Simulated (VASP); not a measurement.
A run of VASP 6.6.1 is set up as follows.

The input INCAR:

```
PREC = Accurate ; ENCUT = 520
EDIFF = 1E-6 ; ISMEAR = 0
SIGMA = 0.2 ; LREAL = False
LASPH = True ; NELM = 60
ALGO = Normal ; ISIF = 2
LWAVE = False ; LCHARG = True
GGA = PE ; LELF = True
LVHAR = True ; NBANDS = 30
```

The input KPOINTS:

```
regular mesh
0
Gamma
  6 6 6
```

POSCAR

```
Hf3H8
1.0
    4.6542751000      0.0000000000      0.0000000000
    0.0000000000      4.6542751000      0.0000000000
    0.0000000000      0.0000000000      4.6542751000
Hf H
3 8
Direct
    0.5000000000      0.0000000000      0.0000000000
    0.0000000000      0.5000000000      0.0000000000
    0.0000000000      0.0000000000      0.5000000000
    0.7452130000      0.7452130000      0.7452130000
    0.2547870000      0.2547870000      0.7452130000
    0.2547870000      0.7452130000      0.2547870000
    0.7452130000      0.2547870000      0.2547870000
    0.7452130000      0.7452130000      0.2547870000
    0.2547870000      0.2547870000      0.2547870000
    0.7452130000      0.2547870000      0.7452130000
    0.2547870000      0.7452130000      0.7452130000
```

Potentials or basis: VASP PAW PBE potentials, release 64 (Hf_pv, H).

The run is started by

```console
$ cat potpaw_PBE.64/Hf_pv/POTCAR potpaw_PBE.64/H/POTCAR > POTCAR
$ mpirun -np 1 vasp_std > vasp.out
```

Task: Predict the band gap on the k mesh.

Result: Zero (bands 19 and 20 overlap by 1.59 eV).

Task: What does it give for the largest force?

Result: 0.015 eV/Å.

Forces in eV/Å, atoms in the order of the input:
```
Hf   0.000  0.000  0.000
Hf   0.000  0.000  0.000
Hf   0.000  0.000  0.000
H    0.009  0.009  0.009
H   -0.009 -0.009  0.009
H   -0.009  0.009 -0.009
H    0.009 -0.009 -0.009
H    0.009  0.009 -0.009
H   -0.009 -0.009 -0.009
H    0.009 -0.009  0.009
H   -0.009  0.009  0.009
```

Caveat: spin-orbit coupling is left out, which moves the levels of the heavy elements.

Time and hardware: the PBE single point behind this (11 atoms in its input) took 65 s on one MPI rank of Intel Xeon 8259CL. The host was shared with other jobs, which can slow a run.
